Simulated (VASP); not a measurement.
## InO: single point with r2SCAN

InO, a slab with vacuum:

```
CELL_PARAMETERS angstrom
3.45361 0.00000 0.00000
-1.72681 2.99092 0.00000
0.00000 0.00000 15.87710
ATOMIC_POSITIONS crystal
In 0.66667 0.33333 0.59002
In 0.66667 0.33333 0.40998
O 0.00000 0.00000 0.63987
O 0.00000 0.00000 0.36013
```

```
Program             : VASP 6.6.1
Task                : single point
Functional          : r2SCAN
Potentials or basis : VASP PAW PBE potentials, release 64 (In_d, O_h)
Cutoff              : 1480 eV
k mesh              : 6 × 6 × 1
Occupations         : gaussian, width 0.01 eV
Spin                : no spin polarisation
```

| Quantity | Value |
| --- | --- |
| Largest force | 0.339 eV/Å |
| Band gap on the k mesh | 0.71 eV (least direct gap 1.45 eV) |

Forces on the atoms (eV/Å):
```
In   0.000  0.000  0.194
In   0.000  0.000 -0.194
O    0.000  0.000 -0.339
O    0.000  0.000  0.339
```

Levels at points of the mesh, in eV from the valence-band top:
| k point | band 17 | band 18 | band 19 | band 20 | band 21 | band 22 |
| --- | --- | --- | --- | --- | --- | --- |
| (0.00, 0.00, 0.00) | -1.75 | -1.75 | -0.74 | 0.71 | 3.73 | 6.76 |
| (0.50, 0.00, 0.00) | -2.58 | -2.08 | -0.24 | 2.62 | 4.68 | 5.88 |

It took 19 min on 1 thread of AMD EPYC 7R43 64-Core Processor (Zen 3) (shared host), peak memory 1 GiB.

Caveat: there is no dipole correction, which matters where the two faces differ; the PAW data sets were made with another functional, which shifts forces and pressure a little; spin-orbit coupling is left out, which moves the levels of the heavy elements.
